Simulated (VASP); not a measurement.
# PdRu3Pt (Pm-3m) in VASP: notebook

PdRu3Pt is run at these levels: PBE; tasks: single point, relaxation of cell and atoms.

Program: VASP 6.6.1. These are calculated values, not measurements. Logs are shortened: lines on timing, memory, paths and dates and some standing lists are left out, and cuts for length are marked.

**1. The cell of the first run**

Symmetry: Pm-3m, No. 221, cubic system. The conventional cell has a = 4.215 Å, b = 4.215 Å, c = 4.215 Å, α = 90.00°, β = 90.00°, γ = 90.00°. Within 2.8 Å of Ru (site symmetry 4/mmm) lie 2 Pd at 2.11 Å. Within 2.8 Å of Pd (site symmetry m-3m) lie 6 Ru at 2.11 Å. Pt (site symmetry m-3m) has 12 Ru at 2.98 Å and 8 Pd at 3.65 Å within 3.9 Å.

The cell was generated, and may not be a known phase.

**2. Single point, PBE**

File INCAR:

```
SYSTEM = PdRu3Pt
ALGO = Normal ; EDIFF = 1E-6
ENCUT = 500 ; GGA = PE
GGA_COMPAT = .False. ; ISIF = 2
ISMEAR = 0 ; LASPH = .True.
LCHARG = .True. ; LELF = .True.
LREAL = .False. ; LVHAR = .True.
LWAVE = .False. ; NBANDS = 39
NELM = 120 ; PREC = Accurate
SIGMA = 0.1
```

File KPOINTS:

```
k-points
0
Gamma
  4 4 4
  0 0 0
```

File POSCAR:

```
PdRu3Pt
1.0
    4.2148045200      0.0000000000      0.0000000000
    0.0000000000      4.2148045200      0.0000000000
    0.0000000000      0.0000000000      4.2148045200
Ru Pd Pt
3 1 1
Direct
    0.5000000000      0.0000000000      0.0000000000
    0.0000000000      0.5000000000      0.0000000000
    0.0000000000      0.0000000000      0.5000000000
    0.0000000000      0.0000000000      0.0000000000
    0.5000000000      0.5000000000      0.5000000000
```

Potentials or basis: VASP PAW PBE potentials, release 64 (Ru_pv, Pd, Pt).

Launch:

```sh
$ cat potpaw_PBE.64/Ru_pv/POTCAR potpaw_PBE.64/Pd/POTCAR potpaw_PBE.64/Pt/POTCAR > POTCAR
$ mpirun -np 1 vasp_std > vasp.out
```

OUTCAR:

```text
SYSTEM = PdRu3Pt
   EDIFF = 1E-6
   ENCUT = 500
   GGA = PE
   ISIF = 2
   ISMEAR = 0
   LASPH = .True.
   LREAL = .False.
   NELM = 120
   PREC = Accurate

 ion  position               nearest neighbor table
   1  0.500  0.000  0.000-   4 2.11   4 2.11   2 2.98   5 2.98   3 2.98   5 2.98   2 2.98   5 2.98
                             5 2.98   2 2.98   3 2.98   3 2.98   3 2.98   2 2.98
   2  0.000  0.500  0.000-   4 2.11   4 2.11   1 2.98   5 2.98   3 2.98   5 2.98   1 2.98   3 2.98
                             3 2.98   3 2.98   1 2.98   5 2.98   5 2.98   1 2.98
   3  0.000  0.000  0.500-   4 2.11   4 2.11   1 2.98   5 2.98   1 2.98   2 2.98   2 2.98   2 2.98
                             5 2.98   2 2.98   1 2.98   5 2.98   1 2.98   5 2.98
   4  0.000  0.000  0.000-   1 2.11   2 2.11   3 2.11   3 2.11   2 2.11   1 2.11
   5  0.500  0.500  0.500-   1 2.98   2 2.98   3 2.98   1 2.98   2 2.98   1 2.98   3 2.98   1 2.98
                             2 2.98   3 2.98   2 2.98   3 2.98

  LATTYP: Found a simple cubic cell.
 ALAT       =     4.2148045200

  Lattice vectors:

 A1 = (   4.2148045200,   0.0000000000,   0.0000000000)
 A2 = (   0.0000000000,   4.2148045200,   0.0000000000)
 A3 = (   0.0000000000,   0.0000000000,   4.2148045200)

Analysis of symmetry for initial positions (statically):
=====================================================================
 Subroutine PRICEL returns:
 Original cell was already a primitive cell.

 Routine SETGRP: Setting up the symmetry group for a
 simple cubic supercell.

 Subroutine GETGRP returns: Found 48 space group operations
 (whereof 48 operations were pure point group operations)
 out of a pool of 48 trial point group operations.

The static configuration has the point symmetry O_h .

Analysis of symmetry for dynamics (positions and initial velocities):
=====================================================================
 Subroutine PRICEL returns:
 Original cell was already a primitive cell.

 Routine SETGRP: Setting up the symmetry group for a
 simple cubic supercell.

 Subroutine GETGRP returns: Found 48 space group operations
 (whereof 48 operations were pure point group operations)
 out of a pool of 48 trial point group operations.

The dynamic configuration has the point symmetry O_h .

 Subroutine INISYM returns: Found 48 space group operations
 (whereof 48 operations are pure point group operations),
 and found     1 'primitive' translations

----------------------------------------------------------------------------------------

                                     Primitive cell

  volume of cell :      74.8742

  direct lattice vectors                    reciprocal lattice vectors
     4.214804520  0.000000000  0.000000000     0.237258927  0.000000000  0.000000000
     0.000000000  4.214804520  0.000000000     0.000000000  0.237258927  0.000000000
     0.000000000  0.000000000  4.214804520     0.000000000  0.000000000  0.237258927

  length of vectors
     4.214804520  4.214804520  4.214804520     0.237258927  0.237258927  0.237258927

  position of ions in fractional coordinates (direct lattice)
     0.500000000  0.000000000  0.000000000
     0.000000000  0.500000000  0.000000000
     0.000000000  0.000000000  0.500000000
     0.000000000  0.000000000  0.000000000
     0.500000000  0.500000000  0.500000000

  ion indices of the primitive-cell ions
   primitive index   ion index
                 1           1
                 2           2
                 3           3
                 4           4
                 5           5

----------------------------------------------------------------------------------------

 KPOINTS: k-points

Automatic generation of k-mesh.
 Grid dimensions read from file:
 generate k-points for:    4    4    4

 Generating k-lattice:

  Cartesian coordinates                     Fractional coordinates (reciprocal lattice)
     0.059314732  0.000000000  0.000000000     0.250000000  0.000000000  0.000000000
     0.000000000  0.059314732  0.000000000     0.000000000  0.250000000  0.000000000
     0.000000000  0.000000000  0.059314732     0.000000000  0.000000000  0.250000000

  Length of vectors
     0.059314732  0.059314732  0.059314732

  Shift w.r.t. Gamma in fractional coordinates (k-lattice)
     0.000000000  0.000000000  0.000000000

 Subroutine IBZKPT returns following result:
 ===========================================

 Found     10 irreducible k-points:

 Following reciprocal coordinates:
            Coordinates               Weight
  0.000000  0.000000  0.000000      1.000000
  0.250000  0.000000  0.000000      6.000000
  0.500000  0.000000  0.000000      3.000000
  0.250000  0.250000  0.000000     12.000000
  0.500000  0.250000  0.000000     12.000000
  0.500000  0.500000  0.000000      3.000000
  0.250000  0.250000  0.250000      8.000000
  0.500000  0.250000  0.250000     12.000000
  0.500000  0.500000  0.250000      6.000000
  0.500000  0.500000  0.500000      1.000000
   k-points           NKPTS =     10   k-points in BZ     NKDIM =     10   number of bands    NBANDS=     39
   number of dos      NEDOS =    301   number of ions     NIONS =      5
   total plane-waves  NPLWV =  32768
   dimension x,y,z NGX =    32 NGY =   32 NGZ =   32
   dimension x,y,z NGXF=    64 NGYF=   64 NGZF=   64
   ions per type =               3   1   1
   NGX,Y,Z   is equivalent  to a cutoff of  12.62, 12.62, 12.62 a.u.
   NGXF,Y,Z  is equivalent  to a cutoff of  25.24, 25.24, 25.24 a.u.
 SYSTEM =  PdRu3Pt
   PREC   = accura    normal or accurate (medium, high low for compatibility)
   ISTART =      0    job   : 0-new  1-cont  2-samecut
   ICHARG =      2    charge: 1-file 2-atom 10-const
   ISPIN  =      1    spin polarized calculation?
   LNONCOLLINEAR =      F non collinear calculations
   LSORBIT =      F    spin-orbit coupling
   LASPH  =      T    aspherical Exc in radial PAW
   ENCUT  =  500.0 eV  36.75 Ry    6.06 a.u.   7.68  7.68  7.68*2*pi/ulx,y,z
   NELM   =    120;   NELMIN=  2; NELMDL= -5     # of ELM steps
   EDIFF  = 0.1E-05   stopping-criterion for ELM
   LREAL  =      F    real-space projection
[... 7 lines left out ...]
   TEBEG  =    0.0;   TEEND  =   0.0 temperature during run
   PSTRESS=    0.0 pullay stress
   NELECT =      62.0000    total number of electrons
   NUPDOWN=      -1.0000    fix difference up-down
   EMIN   =  10.00;   EMAX   =-10.00  energy-range for DOS
   EFERMI =   0.00;   METHOD = LEGACY
   ISMEAR =     0;   SIGMA  =   0.10  broadening in eV -4-tet -1-fermi 0-gaus
   EFERMI_NEDOS =   21; number of points for ismear=-14 and -15
   IALGO  =     38    algorithm
   IMIX   =      4    mixing-type and parameters
     AMIX     =   0.40;   BMIX     =  1.00
     AMIX_MAG =   1.60;   BMIX_MAG =  1.00
  volume/ion in A,a.u.               =      14.97       101.06
  Fermi-wavevector in a.u.,A,eV,Ry     =   1.537309  2.905094 32.154924  2.363320
  Thomas-Fermi vector in A             =   2.643836
   LORBIT       =      0    0 simple, 1 ext, 2 COOP (PROOUT), +10 PAW based schemes
   GGA     = PE    functional components
   LHFCALC =     F    Hartree Fock is set to
   AEXX    =    0.0000 exact exchange contribution
   IVDW    =     0    specifies the selected vdW correction
   LEPSILON=     F    determine dielectric tensor
   LRPA    =     F    only Hartree local field effects (RPA)
 non-spin polarized calculation
 Gauss-broadening in eV      SIGMA  =   0.10
  energy-cutoff  :      500.00
  volume of cell :       74.87
 maximum number of plane-waves:      1935
 NGX is ok and might be reduce to    32

 number of electron      61.9999968 magnetization

 Free energy of the ion-electron system (eV)
  ---------------------------------------------------
  ext. energy  EPLUGINS =         0.00000000
  ---------------------------------------------------
  free energy    TOTEN  =       -24.27557210 eV

  energy without entropy =      -24.21034919  energy(sigma->0) =      -24.24296064

 E-fermi :  11.2778     XC(G=0): -13.2408

 val. band max:       11.2564201659   @ k =   0.5000   0.5000   0.2500
 cond. band min:      11.3257293656   @ k =   0.5000   0.2500   0.2500
 fundamental gap:      0.0693091996
 Fermi energy:        11.2777697119

 k-point     1 :       0.0000    0.0000    0.0000
  band No.  band energies     occupation
      1     -32.2761      2.00000
      2     -32.2761      2.00000
      3     -32.2761      2.00000
      4     -31.3916      2.00000
      5     -31.3916      2.00000
      6     -31.3916      2.00000
[... 31 lines left out ...]
     38      14.2979      0.00000
     39      18.1242      0.00000

 k-point     2 :       0.2500    0.0000    0.0000
  band No.  band energies     occupation
      1     -32.3773      2.00000
      2     -32.2733      2.00000
      3     -32.2733      2.00000
      4     -31.4004      2.00000
      5     -31.3923      2.00000
      6     -31.3923      2.00000
[... 31 lines left out ...]
     38      15.0878      0.00000
     39      17.9422      0.00000

 k-point     3 :       0.5000    0.0000    0.0000
  band No.  band energies     occupation
      1     -32.4784      2.00000
      2     -32.2704      2.00000
      3     -32.2704      2.00000
      4     -31.4078      2.00000
      5     -31.3935      2.00000
      6     -31.3935      2.00000
[... 31 lines left out ...]
     38      17.6000      0.00000
     39      17.6000      0.00000

 k-point     4 :       0.2500    0.2500    0.0000
  band No.  band energies     occupation
      1     -32.4080      2.00000
      2     -32.3438      2.00000
      3     -32.2705      2.00000
      4     -31.4505      2.00000
      5     -31.3927      2.00000
      6     -31.3871      2.00000
[... 31 lines left out ...]
     38      16.7154      0.00000
     39      16.9328      0.00000
[... 166 lines left out ...]
     38      15.2248      0.00000
     39      16.1182      0.00000

 k-point     9 :       0.5000    0.5000    0.2500
  band No.  band energies     occupation
      1     -32.5627      2.00000
      2     -32.4142      2.00000
      3     -32.3505      2.00000
      4     -31.5122      2.00000
      5     -31.4757      2.00000
      6     -31.4757      2.00000
[... 31 lines left out ...]
     38      12.7612      0.00000
     39      17.4045      0.00000

 k-point    10 :       0.5000    0.5000    0.5000
  band No.  band energies     occupation
      1     -32.6046      2.00000
      2     -32.4141      2.00000
      3     -32.4141      2.00000
      4     -31.5115      2.00000
      5     -31.5115      2.00000
      6     -31.5115      2.00000
[... 31 lines left out ...]
     38      12.1159      0.00000
     39      15.5357      0.00000

------------------------ aborting loop because EDIFF is reached ----------------------------------------

  FORCE on cell =-STRESS in cart. coord.  units (eV):
  Direction    XX          YY          ZZ          XY          YZ          ZX
  --------------------------------------------------------------------------------------
  -------------------------------------------------------------------------------------
  Total       31.6574966     31.6574966     31.6574966     -0.0000000      0.0000000      0.0000000
  in kB      677.4150474    677.4150474    677.4150474     -0.0000000      0.0000000      0.0000000
  external PRESSURE =     677.4150474 kB  Pullay stress =       0.0000000 kB

 VOLUME and BASIS-vectors are now :
 -----------------------------------------------------------------------------
  energy-cutoff  :      500.00
  volume of cell :       74.87
      direct lattice vectors                 reciprocal lattice vectors
     4.214804520  0.000000000  0.000000000     0.237258927  0.000000000  0.000000000
     0.000000000  4.214804520  0.000000000     0.000000000  0.237258927  0.000000000
     0.000000000  0.000000000  4.214804520     0.000000000  0.000000000  0.237258927

 POSITION                                       TOTAL-FORCE (eV/Angst)
 -----------------------------------------------------------------------------------
      2.10740      0.00000      0.00000         0.000000      0.000000      0.000000
      0.00000      2.10740      0.00000         0.000000      0.000000      0.000000
      0.00000      0.00000      2.10740         0.000000      0.000000      0.000000
      0.00000      0.00000      0.00000         0.000000      0.000000      0.000000
      2.10740      2.10740      2.10740         0.000000      0.000000      0.000000
 -----------------------------------------------------------------------------------
    total drift:                                0.000000      0.000000     -0.000000

  FREE ENERGIE OF THE ION-ELECTRON SYSTEM (eV)
  ---------------------------------------------------
  free  energy   TOTEN  =       -24.2755720961 eV

  energy  without entropy=      -24.2103491895  energy(sigma->0) =      -24.24296064
```

It took 64 s on 1 thread of Intel Xeon 8481C, shared host; peak memory 0.19 GiB.

What came out:

```yaml
Free_energy: -24.2756 eV
Pressure: 67.7 GPa
Band_gap_on_the_k_mesh: zero (bands 31 and 32 overlap by 1.19 eV)
```

Caveat: the k points lie up to 0.37 Å⁻¹ apart, too coarse for converged energies and pressures of a metal; spin-orbit coupling is left out, which moves the levels of the heavy elements.

**3. Relaxation of cell and atoms, PBE**

File INCAR:

```
ALGO = Normal
EDIFF = 1E-7
EDIFFG = -0.04
ENCUT = 500
GGA = PE
GGA_COMPAT = False
IBRION = 2
ISIF = 3
ISMEAR = 0
LASPH = True
LCHARG = False
LREAL = False
LWAVE = False
NELM = 120
NELMIN = 4
NSW = 90
PREC = Accurate
SIGMA = 0.1
```

File KPOINTS:

```
k-points
0
Gamma
  4 4 4
```

POSCAR is that of step 2.

Potentials or basis: VASP PAW PBE potentials, release 64 (Ru_pv, Pd, Pt).

Launch:

```sh
$ cat potpaw_PBE.64/Ru_pv/POTCAR potpaw_PBE.64/Pd/POTCAR potpaw_PBE.64/Pt/POTCAR > POTCAR
$ mpirun -np 1 vasp_std > vasp.out
```

Run time: 3.3 min. Hardware: 1 thread of Intel Xeon (Emerald Rapids), shared host; peak memory 0.2 GiB.

Results (log left out):

```yaml
Free_energy: -27.9270 eV
Relaxed_volume: 19.42 Å³/atom
Relaxed_cell: a = 4.596 Å, b = 4.596 Å, c = 4.596 Å, α = 90.00°, β = 90.00°, γ = 90.00°
Space_group_after_relaxing_to_0.1_Å: Pm-3m (No. 221)
Pressure_after_relaxing: 0.1 GPa
Band_gap_on_the_k_mesh: zero (bands 31 and 32 overlap by 0.66 eV)
```

Final structure:
```
CELL_PARAMETERS angstrom
4.59620 0.00000 0.00000
0.00000 4.59620 0.00000
0.00000 0.00000 4.59620
ATOMIC_POSITIONS crystal
Ru 0.50000 0.00000 0.00000
Ru 0.00000 0.50000 0.00000
Ru 0.00000 0.00000 0.50000
Pd 0.00000 0.00000 0.00000
Pt 0.50000 0.50000 0.50000
```

Levels at points of the mesh, in eV from the Fermi level:
```
           k point  band 27  band 28  band 29  band 30  band 31  band 32  band 33  band 34  band 35  band 36
(0.00, 0.00, 0.00)     0.12     0.12     0.12     0.37     0.37     0.37     0.43     1.54     1.54     1.93
(0.50, 0.00, 0.00)    -1.04    -0.58    -0.38    -0.32     0.05     0.05     0.06     0.12     0.29     1.62
(0.50, 0.50, 0.00)    -1.44    -1.40    -1.40    -1.09    -0.64    -0.29     0.15     0.15     1.11     1.14
(0.50, 0.50, 0.50)    -1.28    -0.52    -0.52    -0.52     0.13     0.13     0.13     0.21     0.21     1.36
```

Caveat: the k points lie up to 0.34 Å⁻¹ apart in the final cell, too coarse for converged energies and pressures of a metal; the volume moved by over 15 % at a fixed basis, so the end points are rough; spin-orbit coupling is left out, which moves the levels of the heavy elements.

The gap in the log of VASP goes by the Fermi energy; the results here count the filled bands.